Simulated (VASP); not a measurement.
# MgB2 (P6/mmm) in VASP: elastic constants with PBE

Aim: the elastic constants of MgB2 with PBE.

All numbers are computed with VASP 6.6.1; they aren't measurements. Logs are shortened: lines on timing, memory, paths and dates and some standing lists are left out, and cuts for length are marked.

### Step 1. The cell of the first run

It takes space group P6/mmm (No. 191, hexagonal). Conventional cell: a = 3.085 Å, b = 3.085 Å, c = 3.523 Å, α = 90.00°, β = 90.00°, γ = 120.00°. Mg (site symmetry 6/mmm) has 12 B at 2.51 Å and 6 Mg at 3.08 to 3.09 Å within 3.3 Å. B (site symmetry -6m2) has 3 B at 1.78 Å within 2.4 Å.

### Step 2. Elastic constants, PBE

INCAR

```
SYSTEM = MgB2
PREC = Accurate
ENCUT = 600
EDIFF = 1E-8
ISMEAR = -1
SIGMA = 0.05
LREAL = .False.
LASPH = .True.
NELM = 60
ALGO = Normal
ISIF = 3
LWAVE = .False.
LCHARG = .True.
GGA = PE
NBANDS = 11
IBRION = 6
NFREE = 2
POTIM = 0.015
NSW = 1
```

KPOINTS

```
regular mesh
0
Gamma
  7 7 6
  0 0 0
```

POSCAR

```
MgB2
1.0
    3.0850000000      0.0000000000      0.0000000000
   -1.5425000000      2.6716883707      0.0000000000
    0.0000000000      0.0000000000      3.5230000000
Mg B
1 2
Direct
    0.0000000000      0.0000000000      0.0000000000
    0.6666666667      0.3333333333      0.5000000000
    0.3333333333      0.6666666667      0.5000000000
```

Potentials or basis: VASP PAW PBE potentials, release 64 (Mg, B).

Command:

```bash
$ cat potpaw_PBE.64/Mg/POTCAR potpaw_PBE.64/B/POTCAR > POTCAR
$ mpirun -np 1 vasp_std > vasp.out
```

OUTCAR:

```text
SYSTEM = MgB2
   PREC = Accurate
   ENCUT = 600
   EDIFF = 1E-8
   ISMEAR = -1
   LREAL = .False.
   LASPH = .True.
   NELM = 60
   ISIF = 3
   GGA = PE
   IBRION = 6
   NFREE = 2
   POTIM = 0.015
   NSW = 1

 ion  position               nearest neighbor table
   1  0.000  0.000  0.000-   2 2.51   3 2.51   2 2.51   3 2.51   2 2.51   2 2.51   3 2.51   3 2.51
                             2 2.51   2 2.51   3 2.51   3 2.51
   2  0.667  0.333  0.500-   3 1.78   3 1.78   3 1.78   1 2.51   1 2.51   1 2.51   1 2.51   1 2.51
                             1 2.51
   3  0.333  0.667  0.500-   2 1.78   2 1.78   2 1.78   1 2.51   1 2.51   1 2.51   1 2.51   1 2.51
                             1 2.51

  LATTYP: Found a hexagonal cell.
 ALAT       =     3.0850000000
 C/A-ratio  =     1.1419773096

  Lattice vectors:

 A1 = (   3.0850000000,   0.0000000000,   0.0000000000)
 A2 = (  -1.5425000000,   2.6716883707,   0.0000000000)
 A3 = (   0.0000000000,   0.0000000000,   3.5230000000)

Analysis of symmetry for initial positions (statically):
=====================================================================
 Subroutine PRICEL returns:
 Original cell was already a primitive cell.

 Routine SETGRP: Setting up the symmetry group for a
 hexagonal supercell.

 Subroutine GETGRP returns: Found 24 space group operations
 (whereof 24 operations were pure point group operations)
 out of a pool of 24 trial point group operations.

The static configuration has the point symmetry D_6h.

Analysis of symmetry for dynamics (positions and initial velocities):
=====================================================================
 Subroutine PRICEL returns:
 Original cell was already a primitive cell.

 Routine SETGRP: Setting up the symmetry group for a
 hexagonal supercell.

 Subroutine GETGRP returns: Found 24 space group operations
 (whereof 24 operations were pure point group operations)
 out of a pool of 24 trial point group operations.

The dynamic configuration has the point symmetry D_6h.

 Subroutine INISYM returns: Found 24 space group operations
 (whereof 24 operations are pure point group operations),
 and found     1 'primitive' translations

----------------------------------------------------------------------------------------

                                     Primitive cell

  volume of cell :      29.0371

  direct lattice vectors                    reciprocal lattice vectors
     3.085000000  0.000000000  0.000000000     0.324149109  0.187147575  0.000000000
    -1.542500000  2.671688371  0.000000000     0.000000000  0.374295150  0.000000000
     0.000000000  0.000000000  3.523000000     0.000000000  0.000000000  0.283848992

  length of vectors
     3.085000000  3.085000000  3.523000000     0.374295150  0.374295150  0.283848992

  position of ions in fractional coordinates (direct lattice)
     0.000000000  0.000000000  0.000000000
     0.666666667  0.333333333  0.500000000
     0.333333333  0.666666667  0.500000000

  ion indices of the primitive-cell ions
   primitive index   ion index
                 1           1
                 2           2
                 3           3

----------------------------------------------------------------------------------------

 KPOINTS: regular mesh

Automatic generation of k-mesh.
 Grid dimensions read from file:
 generate k-points for:    7    7    6

 Generating k-lattice:

  Cartesian coordinates                     Fractional coordinates (reciprocal lattice)
     0.046307016  0.026735368  0.000000000     0.142857143  0.000000000  0.000000000
     0.000000000  0.053470736  0.000000000     0.000000000  0.142857143  0.000000000
     0.000000000  0.000000000  0.047308165     0.000000000  0.000000000  0.166666667

  Length of vectors
     0.053470736  0.053470736  0.047308165

  Shift w.r.t. Gamma in fractional coordinates (k-lattice)
     0.000000000  0.000000000  0.000000000

 Subroutine IBZKPT returns following result:
 ===========================================

 Found     32 irreducible k-points:

 Following reciprocal coordinates:
            Coordinates               Weight
  0.000000  0.000000  0.000000      1.000000
[... 67 lines left out ...]
   GGA     = PE    functional components
   LHFCALC =     F    Hartree Fock is set to
   AEXX    =    0.0000 exact exchange contribution
   IVDW    =     0    specifies the selected vdW correction
   LEPSILON=     F    determine dielectric tensor
   LRPA    =     F    only Hartree local field effects (RPA)
 finite differences with symmetry
 non-spin polarized calculation
  energy-cutoff  :      600.00
  volume of cell :       29.04
 maximum number of plane-waves:       986
 NGX is ok and might be reduce to    28
   NGX = 13   NGY = 13   NGZ = 15

--------------------------------------- Ionic step        1  -------------------------------------------

 number of electron       8.0000000 magnetization

 Free energy of the ion-electron system (eV)
  ---------------------------------------------------
  ext. energy  EPLUGINS =         0.00000000
  ---------------------------------------------------
  free energy    TOTEN  =       -15.33223875 eV

  energy without entropy =      -15.32485243  energy(sigma->0) =      -15.32854559

------------------------ aborting loop because EDIFF is reached ----------------------------------------

  FORCE on cell =-STRESS in cart. coord.  units (eV):
  Direction    XX          YY          ZZ          XY          YZ          ZX
  --------------------------------------------------------------------------------------
  -------------------------------------------------------------------------------------
  Total       -0.3886039     -0.3886039      0.0259144     -0.0000000      0.0000000      0.0000000
  in kB      -21.4419415    -21.4419415      1.4298734     -0.0000000      0.0000000      0.0000000
  external PRESSURE =     -13.8180032 kB  Pullay stress =       0.0000000 kB
[... 92 lines left out ...]
  FREE ENERGIE OF THE ION-ELECTRON SYSTEM (eV)
  ---------------------------------------------------
  free  energy   TOTEN  =       -15.3294935528 eV

  energy  without entropy=      -15.3225804516  energy(sigma->0) =      -15.32603700

[... ionic steps 4 to 18 ...]

--------------------------------------- Ionic step       19  -------------------------------------------

 number of electron       8.0000000 magnetization

------------------------ aborting loop because EDIFF is reached ----------------------------------------
[... 69 lines left out ...]
--------------------------------------- Ionic step       21  -------------------------------------------

 number of electron       8.0000000 magnetization

 Free energy of the ion-electron system (eV)
  ---------------------------------------------------
  ext. energy  EPLUGINS =         0.00000000
  ---------------------------------------------------
  free energy    TOTEN  =       -15.33102252 eV

  energy without entropy =      -15.32364638  energy(sigma->0) =      -15.32733445

 E-fermi :   5.1032     XC(G=0): -10.9133

 val. band max:        5.0894625339   @ k =   0.4286   0.0000   0.0000
 cond. band min:       5.1308936917   @ k =   0.1429  -0.0000   0.3333
 fundamental gap:      0.0414311577
 Fermi energy:         5.1032390030

 k-point     1 :       0.0000    0.0000    0.0000
  band No.  band energies     occupation
      1      -7.1667      2.00000
      2       2.3214      2.00000
      3       5.5944      0.00011
      4       5.5944      0.00011
      5       6.9225      0.00000
      6      11.5381      0.00000
      7      11.5381      0.00000
      8      13.3275      0.00000
      9      15.1789      0.00000
     10      17.8981      0.00000
     11      21.4196      0.00000
[... 309 lines left out ...]
 k-point    24 :       0.2857    0.2857    0.3333
  band No.  band energies     occupation
      1      -2.4706      2.00000
      2      -0.6208      2.00000
      3       0.4042      2.00000
      4       2.9899      2.00000
      5       5.0085      1.73877
      6       9.9772      0.00000
      7      15.1312      0.00000
      8      15.6256      0.00000
      9      16.3736      0.00000
     10      18.3246      0.00000
     11      19.7083      0.00000

 [... further k-points ...]

------------------------ aborting loop because EDIFF is reached ----------------------------------------

  FORCE on cell =-STRESS in cart. coord.  units (eV):
  Direction    XX          YY          ZZ          XY          YZ          ZX
  --------------------------------------------------------------------------------------
  -------------------------------------------------------------------------------------
  Total       -0.3872937     -0.3872937      0.0265087      0.0000000      0.0000000      0.0000000
  in kB      -21.3696482    -21.3696482      1.4626665      0.0000000      0.0000000      0.0000000
  external PRESSURE =     -13.7588767 kB  Pullay stress =       0.0000000 kB
[... 18 lines left out ...]
  FREE ENERGIE OF THE ION-ELECTRON SYSTEM (eV)
  ---------------------------------------------------
  free  energy   TOTEN  =       -15.3310225180 eV

  energy  without entropy=      -15.3236463786  energy(sigma->0) =      -15.32733445

 INTERNAL STRAIN TENSORS FROM STRAINED CELLS
 ============================================

 INTERNAL STRAIN TENSOR FOR ION    1 for displacements in x,y,z  (eV/Angst):
          X           Y           Z          XY          YZ          ZX
  --------------------------------------------------------------------------------
  x     0.00000     0.00000    -0.00000    -0.00000     0.00000    -0.00000
  y     0.00000    -0.00000     0.00000    -0.00000     0.00000     0.00000
  z     0.00000     0.00000     0.00000     0.00000    -0.00000     0.00000

 INTERNAL STRAIN TENSORS FROM DISPLACED ATOMS
 ============================================

 INTERNAL STRAIN TENSOR FOR ION    1 for displacements in x,y,z  (eV/Angst):
          X           Y           Z          XY          YZ          ZX
  --------------------------------------------------------------------------------
  x     0.00000     0.00000     0.00000     0.00000     0.00000     0.00000
  y     0.00000     0.00000     0.00000     0.00000     0.00000     0.00000
  z     0.00000     0.00000     0.00000     0.00000     0.00000     0.00000

 INTERNAL STRAIN TENSOR FOR ION    3 for displacements in x,y,z  (eV/Angst):
          X           Y           Z          XY          YZ          ZX
  --------------------------------------------------------------------------------
  x     0.00000     0.00000     0.00000    -3.90581     0.00000     0.00000
  y    -3.90581     3.90581    -0.00000     0.00000     0.00000     0.00000
  z     0.00000     0.00000     0.00000     0.00000     0.00000     0.00000

 Eigenvectors and eigenvalues of the dynamical matrix
 ----------------------------------------------------

   1 f  =   20.314562 THz   127.640158 2PiTHz  677.620850 cm-1    84.014240 meV
             X         Y         Z           dx          dy          dz
      0.000000  0.000000  0.000000    -0.000000   -0.000000    0.000000
      1.542500  0.890563  1.761500    -0.000000   -0.000000   -0.707107
     -0.000000  1.781126  1.761500     0.000000    0.000000    0.707107
[... 43 lines left out ...]
   9 f/i=    0.000396 THz     0.002487 2PiTHz    0.013203 cm-1     0.001637 meV
             X         Y         Z           dx          dy          dz
      0.000000  0.000000  0.000000     0.000000   -0.000000   -0.727490
      1.542500  0.890563  1.761500     0.000000   -0.000000   -0.485159
     -0.000000  1.781126  1.761500     0.000000   -0.000000   -0.485159

--------------------------------------------------------------------------------------------------------

 ELASTIC MODULI CONTR FROM IONIC RELAXATION (kBar)
 Direction    XX          YY          ZZ          XY          YZ          ZX
 --------------------------------------------------------------------------------
 XX        -152.3702    152.3702     -0.0000      0.0000      0.0000     -0.0000
 YY         152.3702   -152.3702      0.0000     -0.0000      0.0000      0.0000
 ZZ          -0.0000      0.0000     -0.0000      0.0000      0.0000     -0.0000
 XY           0.0000     -0.0000      0.0000   -152.3702      0.0000      0.0000
 YZ           0.0000      0.0000      0.0000      0.0000      0.0000      0.0000
 ZX          -0.0000      0.0000     -0.0000      0.0000      0.0000     -0.0000
 --------------------------------------------------------------------------------

 TOTAL ELASTIC MODULI (kBar)
 Direction    XX          YY          ZZ          XY          YZ          ZX
 --------------------------------------------------------------------------------
 XX        3975.6037    704.0178    393.1120      0.0000      0.0000      0.0000
 YY         704.0178   3975.6037    393.1120     -0.0000      0.0000      0.0000
 ZZ         393.1120    393.1120   2571.9922      0.0000     -0.0000      0.0000
 XY           0.0000     -0.0000      0.0000   1635.7930      0.0000      0.0000
 YZ           0.0000      0.0000     -0.0000      0.0000    715.0036      0.0000
 ZX           0.0000      0.0000      0.0000     -0.0000      0.0000    715.0036
 --------------------------------------------------------------------------------
```

Wall time 8.6 min (1 thread of Intel Xeon 8259CL, shared host); peak memory 0.22 GiB.

What came out:

- Voigt bulk modulus: 149 GPa
- Highest phonon frequency at Γ: 678 cm⁻¹

Phonon frequencies in cm⁻¹ (negative: imaginary):
```tsv
q point	frequencies
(0.000, 0.000, 0.000)	0 0 0 330 330 400 527 527 678
```

Elastic tensor in Voigt notation (GPa, in the Cartesian axes of the cell as first typed):
```
395  68  38   0   0   0
 68 395  38   0   0   0
 38  38 257   0   0   0
  0   0   0  72   0   0
  0   0   0   0  72   0
  0   0   0   0   0 164
```

Clamped-ion elastic tensor (GPa):
```
411  53  38   0   0   0
 53 411  38   0   0   0
 38  38 257   0   0   0
  0   0   0  72   0   0
  0   0   0   0  72   0
  0   0   0   0   0 179
```

Note on the elastic constants: the pressures along x, y and z are −2.1, −2.1 and 0.14 GPa, from OUTCAR's first "in kB" line. By the convention of its IBRION = 6 tables, VASP leaves the pressure out of the nine constants of the upper-left block (C11, C12, …, C33). The slopes of stress against strain, which give the moduli and decide stability, include it. So each of those nine had the mean of the pressures along its two axes added, and the others, such as C44, are unchanged. For a stress that isn't hydrostatic this is approximate, and the constants may still be off by about 2.3 GPa. That makes C11 395 GPa in place of 398, and the Voigt bulk modulus 149 GPa in place of 150. The table in the OUTCAR excerpt is as VASP printed it.

Caveat: the cell is under stress, which shifts elastic constants.
